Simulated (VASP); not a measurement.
# TiAl (P4/mmm) in VASP: further runs

Runs on TiAl. Level: LDA. Tasks: single point.

All numbers are computed with VASP 6.6.1; they aren't measurements. Logs are shortened: lines on timing, memory, paths and dates and some standing lists are left out, and cuts for length are marked.

### 1 The cell of the first run

The structure is tetragonal, space group P4/mmm (No. 123). The conventional cell has a = 3.097 Å, b = 3.097 Å, c = 3.274 Å, α = 90.00°, β = 90.00°, γ = 90.00°. Ti (site symmetry 4/mmm) has 8 Al at 2.73 Å and 6 Ti at 3.10 to 3.27 Å within 3.6 Å. Within 3.6 Å of Al (site symmetry 4/mmm) lie 8 Ti at 2.73 Å and 6 Al at 3.10 to 3.27 Å.

### 2 Single point, LDA (15.70 Å³/atom)

Contents of INCAR:

```
SYSTEM = TiAl
PREC = Accurate
ENCUT = 520
EDIFF = 1E-6
ISMEAR = 0
SIGMA = 0.15
LREAL = .FALSE.
LASPH = .TRUE.
NELM = 80
ALGO = Fast
ISIF = 2
LWAVE = .FALSE.
LCHARG = .TRUE.
LELF = .TRUE.
LVHAR = .TRUE.
NBANDS = 14
```

Contents of KPOINTS:

```
Automatic mesh
0
G
  16 16 16
  0 0 0
```

Contents of POSCAR:

```
TiAl
1.0
    3.0970757233      0.0000000000      0.0000000000
    0.0000000000      3.0970757233      0.0000000000
    0.0000000000      0.0000000000      3.2742284547
Ti Al
1 1
Direct
    0.0000000000      0.0000000000      0.0000000000
    0.5000000000      0.5000000000      0.5000000000
```

Potentials or basis: VASP PAW LDA potentials, release 64 (Ti_sv, Al).

The run is started by

```bash
> cat potpaw_LDA.64/Ti_sv/POTCAR potpaw_LDA.64/Al/POTCAR > POTCAR
> mpirun -np 1 vasp_std > vasp.out
```

OUTCAR:

```text
SYSTEM = TiAl
   PREC = Accurate
   ENCUT = 520
   EDIFF = 1E-6
   ISMEAR = 0
   LREAL = .FALSE.
   LASPH = .TRUE.
   NELM = 80
   ISIF = 2

 ion  position               nearest neighbor table
   1  0.000  0.000  0.000-   2 2.73   2 2.73   2 2.73   2 2.73   2 2.73   2 2.73   2 2.73   2 2.73

   2  0.500  0.500  0.500-   1 2.73   1 2.73   1 2.73   1 2.73   1 2.73   1 2.73   1 2.73   1 2.73

  LATTYP: Found a simple tetragonal cell.
 ALAT       =     3.0970757233
 C/A-ratio  =     1.0572000000

  Lattice vectors:

 A1 = (   3.0970757233,   0.0000000000,   0.0000000000)
 A2 = (   0.0000000000,   3.0970757233,   0.0000000000)
 A3 = (   0.0000000000,   0.0000000000,   3.2742284547)

Analysis of symmetry for initial positions (statically):
=====================================================================
 Subroutine PRICEL returns:
 Original cell was already a primitive cell.

 Routine SETGRP: Setting up the symmetry group for a
 simple tetragonal supercell.

 Subroutine GETGRP returns: Found 16 space group operations
 (whereof 16 operations were pure point group operations)
 out of a pool of 16 trial point group operations.

The static configuration has the point symmetry D_4h.

Analysis of symmetry for dynamics (positions and initial velocities):
=====================================================================
 Subroutine PRICEL returns:
 Original cell was already a primitive cell.

 Routine SETGRP: Setting up the symmetry group for a
 simple tetragonal supercell.

 Subroutine GETGRP returns: Found 16 space group operations
 (whereof 16 operations were pure point group operations)
 out of a pool of 16 trial point group operations.

The dynamic configuration has the point symmetry D_4h.

 Subroutine INISYM returns: Found 16 space group operations
 (whereof 16 operations are pure point group operations),
 and found     1 'primitive' translations

----------------------------------------------------------------------------------------

                                     Primitive cell

  volume of cell :      31.4060

  direct lattice vectors                    reciprocal lattice vectors
     3.097075723  0.000000000  0.000000000     0.322885228  0.000000000  0.000000000
     0.000000000  3.097075723  0.000000000     0.000000000  0.322885228  0.000000000
     0.000000000  0.000000000  3.274228455     0.000000000  0.000000000  0.305415463

  length of vectors
     3.097075723  3.097075723  3.274228455     0.322885228  0.322885228  0.305415463

  position of ions in fractional coordinates (direct lattice)
     0.000000000  0.000000000  0.000000000
     0.500000000  0.500000000  0.500000000

  ion indices of the primitive-cell ions
   primitive index   ion index
                 1           1
                 2           2

----------------------------------------------------------------------------------------

 KPOINTS: Automatic mesh

Automatic generation of k-mesh.
 Grid dimensions read from file:
 generate k-points for:   16   16   16

 Generating k-lattice:

  Cartesian coordinates                     Fractional coordinates (reciprocal lattice)
     0.020180327  0.000000000  0.000000000     0.062500000  0.000000000  0.000000000
     0.000000000  0.020180327  0.000000000     0.000000000  0.062500000  0.000000000
     0.000000000  0.000000000  0.019088466     0.000000000  0.000000000  0.062500000

  Length of vectors
     0.020180327  0.020180327  0.019088466

  Shift w.r.t. Gamma in fractional coordinates (k-lattice)
     0.000000000  0.000000000  0.000000000

 Subroutine IBZKPT returns following result:
 ===========================================

 Found    405 irreducible k-points:

 Following reciprocal coordinates:
            Coordinates               Weight
  0.000000  0.000000  0.000000      1.000000
  0.062500  0.000000  0.000000      4.000000
  0.125000  0.000000  0.000000      4.000000
  0.187500  0.000000  0.000000      4.000000
  0.250000  0.000000  0.000000      4.000000
  0.312500  0.000000  0.000000      4.000000
[... 16 lines left out ...]
  0.437500  0.125000  0.000000      8.000000
  0.500000  0.125000  0.000000      4.000000
 [... further k-points ...]
   k-points           NKPTS =    405   k-points in BZ     NKDIM =    405   number of bands    NBANDS=     14
   number of dos      NEDOS =    301   number of ions     NIONS =      2
   total plane-waves  NPLWV =  13824
   dimension x,y,z NGX =    24 NGY =   24 NGZ =   24
   dimension x,y,z NGXF=    48 NGYF=   48 NGZF=   48
   ions per type =               1   1
   NGX,Y,Z   is equivalent  to a cutoff of  12.88, 12.88, 12.19 a.u.
   NGXF,Y,Z  is equivalent  to a cutoff of  25.77, 25.77, 24.37 a.u.
 SYSTEM =  TiAl
   PREC   = accura    normal or accurate (medium, high low for compatibility)
   ISTART =      0    job   : 0-new  1-cont  2-samecut
   ICHARG =      2    charge: 1-file 2-atom 10-const
   ISPIN  =      1    spin polarized calculation?
   LNONCOLLINEAR =      F non collinear calculations
   LSORBIT =      F    spin-orbit coupling
   LASPH  =      T    aspherical Exc in radial PAW
   ENCUT  =  520.0 eV  38.22 Ry    6.18 a.u.   5.76  5.76  6.09*2*pi/ulx,y,z
   NELM   =     80;   NELMIN=  2; NELMDL= -5     # of ELM steps
   EDIFF  = 0.1E-05   stopping-criterion for ELM
   LREAL  =      F    real-space projection
   EDIFFG = 0.1E-04   stopping-criterion for IOM
   NSW    =      0    number of steps for IOM
   IBRION =     -1    ionic relax: 0-MD 1-quasi-New 2-CG
   NFREE  =      0    steps in history (QN), initial steepest desc. (CG)
   ISIF   =      2    stress and relaxation
   ISYM   =      2    0-nonsym 1-usesym 2-fastsym
   POTIM  = 0.5000    time-step for ionic-motion
   TEBEG  =    0.0;   TEEND  =   0.0 temperature during run
   PSTRESS=    0.0 pullay stress
   NELECT =      15.0000    total number of electrons
   NUPDOWN=      -1.0000    fix difference up-down
   EMIN   =  10.00;   EMAX   =-10.00  energy-range for DOS
   EFERMI =   0.00;   METHOD = LEGACY
   ISMEAR =     0;   SIGMA  =   0.15  broadening in eV -4-tet -1-fermi 0-gaus
   EFERMI_NEDOS =   21; number of points for ismear=-14 and -15
   IALGO  =     68    algorithm
   IMIX   =      4    mixing-type and parameters
     AMIX     =   0.40;   BMIX     =  1.00
     AMIX_MAG =   1.60;   BMIX_MAG =  1.00
  volume/ion in A,a.u.               =      15.70       105.97
  Fermi-wavevector in a.u.,A,eV,Ry     =   1.279679  2.418243 22.280606  1.637578
  Thomas-Fermi vector in A             =   2.412151
   LORBIT       =      0    0 simple, 1 ext, 2 COOP (PROOUT), +10 PAW based schemes
   GGA     = CA    functional components
   LHFCALC =     F    Hartree Fock is set to
   AEXX    =    0.0000 exact exchange contribution
   IVDW    =     0    specifies the selected vdW correction
   LEPSILON=     F    determine dielectric tensor
   LRPA    =     F    only Hartree local field effects (RPA)
 non-spin polarized calculation
 RMM-DIIS sequential band-by-band and
 Gauss-broadening in eV      SIGMA  =   0.15
  energy-cutoff  :      520.00
  volume of cell :       31.41
 maximum number of plane-waves:       880
 NGX is ok and might be reduce to    24

 number of electron      15.0000011 magnetization

 Free energy of the ion-electron system (eV)
  ---------------------------------------------------
  ext. energy  EPLUGINS =         0.00000000
  ---------------------------------------------------
  free energy    TOTEN  =       -13.31882998 eV

  energy without entropy =      -13.28963893  energy(sigma->0) =      -13.30423446

 E-fermi :   8.7378     XC(G=0): -11.4137

 val. band max:        8.7377637578   @ k =   0.2500   0.1875   0.5000
 cond. band min:       8.7380218574   @ k =   0.3750   0.1250   0.0000
 fundamental gap:      0.0002580997
 Fermi energy:         8.7378307169

 k-point     1 :       0.0000    0.0000    0.0000
  band No.  band energies     occupation
      1     -47.3767      2.00000
      2     -24.0055      2.00000
      3     -23.9331      2.00000
      4     -23.9331      2.00000
      5      -0.5311      2.00000
      6       7.2180      2.00000
      7       7.3669      2.00000
      8      10.4965      0.00000
      9      10.4965      0.00000
     10      10.7571      0.00000
     11      12.3189      0.00000
     12      13.8122      0.00000
     13      13.8122      0.00000
     14      17.7756      0.00000

 k-point     2 :       0.0625    0.0000    0.0000
  band No.  band energies     occupation
      1     -47.3758      2.00000
      2     -24.0047      2.00000
      3     -23.9419      2.00000
      4     -23.9324      2.00000
      5      -0.4652      2.00000
      6       7.2366      2.00000
      7       7.3623      2.00000
      8      10.3261      0.00000
      9      10.5055      0.00000
     10      10.6537      0.00000
     11      12.5326      0.00000
     12      13.4799      0.00000
     13      13.9586      0.00000
     14      17.6565      0.00000

 k-point     3 :       0.1250    0.0000    0.0000
  band No.  band energies     occupation
      1     -47.3735      2.00000
      2     -24.0023      2.00000
      3     -23.9668      2.00000
      4     -23.9302      2.00000
      5      -0.2690      2.00000
      6       7.2149      2.00000
      7       7.3932      2.00000
      8       9.9593      0.00000
      9      10.3960      0.00000
     10      10.5313      0.00000
     11      12.7924      0.00000
     12      13.0313      0.00000
     13      14.3475      0.00000
     14      17.4027      0.00000
[... 324 lines left out ...]
 k-point    23 :       0.4375    0.1250    0.0000
  band No.  band energies     occupation
      1     -47.3526      2.00000
      2     -24.1464      2.00000
      3     -23.9813      2.00000
      4     -23.9456      2.00000
      5       2.5794      2.00000
      6       4.4226      2.00000
      7       8.2590      1.99999
      8       8.6032      1.79575
      9       8.8497      0.29138
     10      10.4285      0.00000
     11      11.9940      0.00000
     12      15.4038      0.00000
     13      16.8221      0.00000
     14      17.0655      0.00000

 k-point    24 :       0.5000    0.1250    0.0000
  band No.  band energies     occupation
      1     -47.3518      2.00000
      2     -24.1548      2.00000
      3     -23.9805      2.00000
      4     -23.9447      2.00000
      5       3.0614      2.00000
      6       3.8936      2.00000
      7       8.3563      1.99968
      8       8.5574      1.91101
      9       8.7590      0.84198
     10      10.4414      0.00000
     11      12.0427      0.00000
     12      15.4174      0.00000
     13      17.2861      0.00000
     14      17.7728      0.00000

 [... further k-points ...]

------------------------ aborting loop because EDIFF is reached ----------------------------------------

  FORCE on cell =-STRESS in cart. coord.  units (eV):
  Direction    XX          YY          ZZ          XY          YZ          ZX
  --------------------------------------------------------------------------------------
  -------------------------------------------------------------------------------------
  Total       -0.9427545     -0.9427545     -0.0181434      0.0000000     -0.0000000      0.0000000
  in kB      -48.0946298    -48.0946298     -0.9255833      0.0000000     -0.0000000      0.0000000
  external PRESSURE =     -32.3716143 kB  Pullay stress =       0.0000000 kB

 VOLUME and BASIS-vectors are now :
 -----------------------------------------------------------------------------
  energy-cutoff  :      520.00
  volume of cell :       31.41
      direct lattice vectors                 reciprocal lattice vectors
     3.097075723  0.000000000  0.000000000     0.322885228  0.000000000  0.000000000
     0.000000000  3.097075723  0.000000000     0.000000000  0.322885228  0.000000000
     0.000000000  0.000000000  3.274228455     0.000000000  0.000000000  0.305415463

 POSITION                                       TOTAL-FORCE (eV/Angst)
 -----------------------------------------------------------------------------------
      0.00000      0.00000      0.00000         0.000000      0.000000      0.000000
      1.54854      1.54854      1.63711         0.000000      0.000000      0.000000
 -----------------------------------------------------------------------------------
    total drift:                                0.000000      0.000000      0.000000

  FREE ENERGIE OF THE ION-ELECTRON SYSTEM (eV)
  ---------------------------------------------------
  free  energy   TOTEN  =       -13.3188299803 eV

  energy  without entropy=      -13.2896389310  energy(sigma->0) =      -13.30423446
```

Wall time 5.9 min (1 thread of Intel Xeon 8259CL, shared host); peak memory 0.28 GiB.

Results:

```yaml
Free_energy: -13.3188 eV
Pressure: -3.2 GPa
Band_gap_on_the_k_mesh: zero (an odd number of electrons rules out a gap without spin polarisation)
```

Stress tensor (GPa, compression positive):
```
-4.81  0.00  0.00
 0.00 -4.81  0.00
 0.00  0.00 -0.09
```

Caveat: the cell stands under tension.

### 3 Single point, LDA (15.70 Å³/atom)

Contents of INCAR:

```
SYSTEM = TiAl
  ALGO = Fast
  EDIFF = 1E-6
  ENCUT = 520
  ISIF = 2
  ISMEAR = 0
  LASPH = .TRUE.
  LCHARG = .FALSE.
  LREAL = .FALSE.
  LWAVE = .FALSE.
  NBANDS = 14
  NELM = 80
  PREC = Accurate
  SIGMA = 0.15
```

Contents of KPOINTS:

```
k-points
0
G
  16 16 16
  0 0 0
```

Contents of POSCAR:

```
TiAl
1.0
    3.2140734721      0.0000000000      0.0000000000
    0.0000000000      3.2140734721      0.0000000000
    0.0000000000      0.0000000000      3.0401920973
Ti Al
1 1
Direct
    0.0000000000      0.0000000000      0.0000000000
    0.5000000000      0.5000000000      0.5000000000
```

Potentials or basis: VASP PAW LDA potentials, release 64 (Ti_sv, Al).

The run is started by

```bash
> cat potpaw_LDA.64/Ti_sv/POTCAR potpaw_LDA.64/Al/POTCAR > POTCAR
> mpirun -np 1 vasp_std > vasp.out
```

OUTCAR:

```text
SYSTEM = TiAl
   EDIFF = 1E-6
   ENCUT = 520
   ISIF = 2
   ISMEAR = 0
   LASPH = .TRUE.
   LREAL = .FALSE.
   NELM = 80
   PREC = Accurate

 ion  position               nearest neighbor table
   1  0.000  0.000  0.000-   2 2.73   2 2.73   2 2.73   2 2.73   2 2.73   2 2.73   2 2.73   2 2.73

   2  0.500  0.500  0.500-   1 2.73   1 2.73   1 2.73   1 2.73   1 2.73   1 2.73   1 2.73   1 2.73

  LATTYP: Found a simple tetragonal cell.
 ALAT       =     3.2140734721
 C/A-ratio  =     0.9459000000

  Lattice vectors:

 A1 = (   3.2140734721,   0.0000000000,   0.0000000000)
 A2 = (   0.0000000000,   3.2140734721,   0.0000000000)
 A3 = (   0.0000000000,   0.0000000000,   3.0401920973)

Analysis of symmetry for initial positions (statically):
=====================================================================
 Subroutine PRICEL returns:
 Original cell was already a primitive cell.

 Routine SETGRP: Setting up the symmetry group for a
 simple tetragonal supercell.

 Subroutine GETGRP returns: Found 16 space group operations
 (whereof 16 operations were pure point group operations)
 out of a pool of 16 trial point group operations.

The static configuration has the point symmetry D_4h.

Analysis of symmetry for dynamics (positions and initial velocities):
=====================================================================
 Subroutine PRICEL returns:
 Original cell was already a primitive cell.

 Routine SETGRP: Setting up the symmetry group for a
 simple tetragonal supercell.

 Subroutine GETGRP returns: Found 16 space group operations
 (whereof 16 operations were pure point group operations)
 out of a pool of 16 trial point group operations.

The dynamic configuration has the point symmetry D_4h.

 Subroutine INISYM returns: Found 16 space group operations
 (whereof 16 operations are pure point group operations),
 and found     1 'primitive' translations

----------------------------------------------------------------------------------------

                                     Primitive cell

  volume of cell :      31.4060

[... 120 lines left out ...]
 RMM-DIIS sequential band-by-band and
 Gauss-broadening in eV      SIGMA  =   0.15
  energy-cutoff  :      520.00
  volume of cell :       31.41
 maximum number of plane-waves:       868
 NGX is ok and might be reduce to    24

 number of electron      14.9999999 magnetization

 Free energy of the ion-electron system (eV)
  ---------------------------------------------------
  ext. energy  EPLUGINS =         0.00000000
  ---------------------------------------------------
  free energy    TOTEN  =       -13.31082137 eV

  energy without entropy =      -13.28063712  energy(sigma->0) =      -13.29572924

 E-fermi :   8.7433     XC(G=0): -11.4135

 val. band max:        8.7403733868   @ k =   0.1875   0.1250   0.3750
 cond. band min:       8.7435923548   @ k =   0.3750   0.1875   0.1875
 fundamental gap:      0.0032189680
 Fermi energy:         8.7433120595

 k-point     1 :       0.0000    0.0000    0.0000
  band No.  band energies     occupation
      1     -47.3764      2.00000
      2     -23.9852      2.00000
      3     -23.9852      2.00000
      4     -23.8997      2.00000
      5      -0.5311      2.00000
      6       7.2274      2.00000
      7       7.3566      2.00000
      8      10.3850      0.00000
      9      10.6826      0.00000
     10      10.6826      0.00000
     11      12.7929      0.00000
     12      12.7929      0.00000
     13      14.3586      0.00000
     14      17.6593      0.00000
[... 377 lines left out ...]
      1     -47.3603      2.00000
      2     -24.1457      2.00000
      3     -23.9935      2.00000
      4     -23.8846      2.00000
      5       2.6905      2.00000
      6       3.7966      2.00000
      7       8.2022      2.00000
      8       8.3339      1.99989
      9       9.3685      0.00000
     10      10.6668      0.00000
     11      11.6316      0.00000
     12      15.0724      0.00000
     13      16.5476      0.00000
     14      18.0974      0.00000

 [... further k-points ...]

------------------------ aborting loop because EDIFF is reached ----------------------------------------

  FORCE on cell =-STRESS in cart. coord.  units (eV):
  Direction    XX          YY          ZZ          XY          YZ          ZX
  --------------------------------------------------------------------------------------
  -------------------------------------------------------------------------------------
  Total       -0.4937587     -0.4937587     -0.8726972      0.0000000      0.0000000      0.0000000
  in kB      -25.1891032    -25.1891032    -44.5206550      0.0000000      0.0000000      0.0000000
  external PRESSURE =     -31.6329538 kB  Pullay stress =       0.0000000 kB

 VOLUME and BASIS-vectors are now :
 -----------------------------------------------------------------------------
  energy-cutoff  :      520.00
  volume of cell :       31.41
      direct lattice vectors                 reciprocal lattice vectors
     3.214073472  0.000000000  0.000000000     0.311131655  0.000000000  0.000000000
     0.000000000  3.214073472  0.000000000     0.000000000  0.311131655  0.000000000
     0.000000000  0.000000000  3.040192097     0.000000000  0.000000000  0.328926584

 POSITION                                       TOTAL-FORCE (eV/Angst)
 -----------------------------------------------------------------------------------
      0.00000      0.00000      0.00000         0.000000      0.000000      0.000000
      1.60704      1.60704      1.52010         0.000000      0.000000      0.000000
 -----------------------------------------------------------------------------------
    total drift:                                0.000000      0.000000      0.000000

  FREE ENERGIE OF THE ION-ELECTRON SYSTEM (eV)
  ---------------------------------------------------
  free  energy   TOTEN  =       -13.3108213660 eV

  energy  without entropy=      -13.2806371225  energy(sigma->0) =      -13.29572924
```

Wall time 4.2 min (1 thread of Intel Xeon 8259CL, shared host); peak memory 0.28 GiB.

Results:

* Free energy: -13.3108 eV
* Pressure: -3.2 GPa
* Band gap on the k mesh: zero (an odd number of electrons rules out a gap without spin polarisation)

Caveat: the cell stands under tension.
